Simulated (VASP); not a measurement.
Write the native input for VASP 6.6.1 that does the following.

```
Task                   : single point
Functional             : PBE
Potentials or basis    : VASP PAW PBE potentials, release 64 (Sn_d)
Cutoff                 : 520 eV
k mesh                 : 10 × 10 × 6
Occupations            : gaussian, width 0.1 eV
Spin                   : no spin polarisation
Dipole correction      : no
Further INCAR settings : ALGO = Fast; EDIFF = 1e-07; NBANDS = 36
```

The structure of Sn lies in POSCAR:

```
Sn
1.0
    3.3623966989      3.3623966989      0.0000000000
   -3.3623966989      3.3623966989      0.0000000000
    0.0000000000      0.0000000000      6.5862993093
Sn
4
Direct
    0.0000000000      0.0000000000      0.5000000000
    0.0000000000      0.5000000000      0.2500000000
    0.5000000000      0.5000000000      0.0000000000
    0.5000000000      0.0000000000      0.7500000000
```

This cell differs from its parent crystal: biaxial strain in the a-b plane: +1.0 %, then relaxed in part.

These files were run (other wordings do the same):

INCAR

```
  PREC = Accurate
  ENCUT = 520
  EDIFF = 1E-7
  ISMEAR = 0
  SIGMA = 0.1
  LREAL = F
  LASPH = T
  NELM = 80
  ALGO = Fast
  ISIF = 2
  LWAVE = F
  LCHARG = F
  GGA = PE
  NBANDS = 36
```

KPOINTS

```
regular mesh
0
Gamma
  10 10 6
```

Potentials or basis: VASP PAW PBE potentials, release 64 (Sn_d).

Run with:

```sh
$ cat potpaw_PBE.64/Sn_d/POTCAR > POTCAR
$ mpirun -np 1 vasp_std > vasp.out
```

It gave:

```yaml
Pressure: -0.4 GPa
Band_gap_on_the_k_mesh: zero (bands 28 and 29 overlap by 0.21 eV)
```

Caveat: the cell differs from its parent crystal (biaxial strain in the a-b plane: +1.0 %, then relaxed in part); spin-orbit coupling is left out, which moves the levels of the heavy elements.

It took 2.6 min on 1 thread of Intel(R) Xeon(R) 6975P-C (Granite Rapids) (shared host), peak memory 0.44 GiB.
